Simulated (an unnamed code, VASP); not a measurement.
## VI: VASP beside the unnamed code

```
I V
1.0
     3.30482    0.05443    0.09712
    -1.60528    2.86102   -0.05160
     0.15859   -0.00574    5.54614
I V
1 1
Direct
  0.54966 0.90427 0.57995
  0.76723 0.66495 0.22934
```

Alike in both runs: task single point; functional PBE; k mesh 3 × 3 × 1; occupations fermi-dirac, width 0.15 eV; collinear spin.

|  | VASP | unnamed code |
| --- | --- | --- |
| version | VASP 6.6.1 | unnamed-code development build |
| potentials or method | VASP PAW PBE potentials, release 64 (I, V_sv), cutoff 500 eV | plane waves with PAW files of the unnamed code's default generated set |

|  | VASP | unnamed code | unnamed code less VASP |
| --- | --- | --- | --- |
| pressure (GPa) | 14.6 | 14.6 | +0.04 |
| traceless stress, the component that is largest in VASP (GPa) | -14.12 | -14.13 | -0.013 |
| rms of the force components (eV/Å) | 2.432 | 2.436 | +0.0038 |
| net moment per atom (μB) | 1.27 | 1.27 | -0.002 |
| size of the moment on the site where the two differ most (μB) | 2.21 | 1.93 | -0.284 |

Site moments also hang on the region over which each program counts them. Atom by atom the forces differ by 0.005 eV/Å (rms over components). With one functional, cell and mesh, what is left measures potentials, basis and numerics. The unnamed code's warnings: cutoff auto derived.

The k mesh is coarse, so the values compare programs but aren't converged. Neither program's run includes spin-orbit coupling.
